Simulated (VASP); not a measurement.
Runs of VASP 6.6.1 on Ru. The structure is that of space group P6_3/mmc (No. 194), or close to it. The cells are those of the table. 

```tsv
cell	further INCAR settings	gap on the mesh (eV)	pressure (GPa)
a = 2.706, b = 2.706, c = 3.854 Å, angles 90.0, 90.0, 120.0°, 2 atoms	ALGO = Fast; EDIFF = 1e-07; NBANDS = 21	none	44.0
a = 2.706, b = 2.706, c = 4.389 Å, angles 90.0, 90.0, 120.0°, 2 atoms	ALGO = Fast; EDIFF = 1e-07; NBANDS = 21	none	-13.8
a = 2.706, b = 2.706, c = 4.068 Å, angles 90.0, 90.0, 120.0°, 2 atoms	ALGO = Fast; EDIFF = 1e-06; NBANDS = 21	none	14.0
a = 2.706, b = 2.706, c = 3.961 Å, angles 90.0, 90.0, 120.0°, 2 atoms	ALGO = Fast; EDIFF = 1e-07; NBANDS = 21	none	(b)
a = 2.706, b = 2.706, c = 4.175 Å, angles 90.0, 90.0, 120.0°, 2 atoms	ALGO = Fast; EDIFF = 1e-06; NBANDS = 21	none	(a)
```

Alike in all rows: task single point; level PBEsol; potentials or basis VASP PAW PBE potentials, release 64 (Ru_pv); no spin polarisation; k mesh 24 × 24 × 12; cutoff (eV) 520; smearing gaussian 0.15 eV.

**Question.** Fill in the values left out.

**Answer.** (a) 2.8; (b) 27.7.

Caveats: the PAW data sets were made with another functional, which shifts forces and pressure a little; the stress differs along the axes, from 23 to 86 GPa (at least some runs); the stress differs along the axes, from -22 to -10 GPa (at least some runs); the stress differs along the axes, from 5 to 32 GPa (at least some runs); the stress differs along the axes, from 13 to 57 GPa (at least some runs); the stress differs along the axes, from -1 to 10 GPa (at least some runs).

A k mesh can miss the band edges, and the runs leave out spin-orbit coupling on Ru.

A gap of «none» marks levels without a gap at the run's occupations.

Cost: 5 timed runs behind this (PBEsol single point; inputs of 2 atoms) needed 74 to 95 s of wall time each (median 82 s), on one MPI rank of Intel Xeon 6975P-C (Granite Rapids). Launch command: `mpirun -np 1 vasp_std > vasp.out`. The hosts were shared with other jobs.
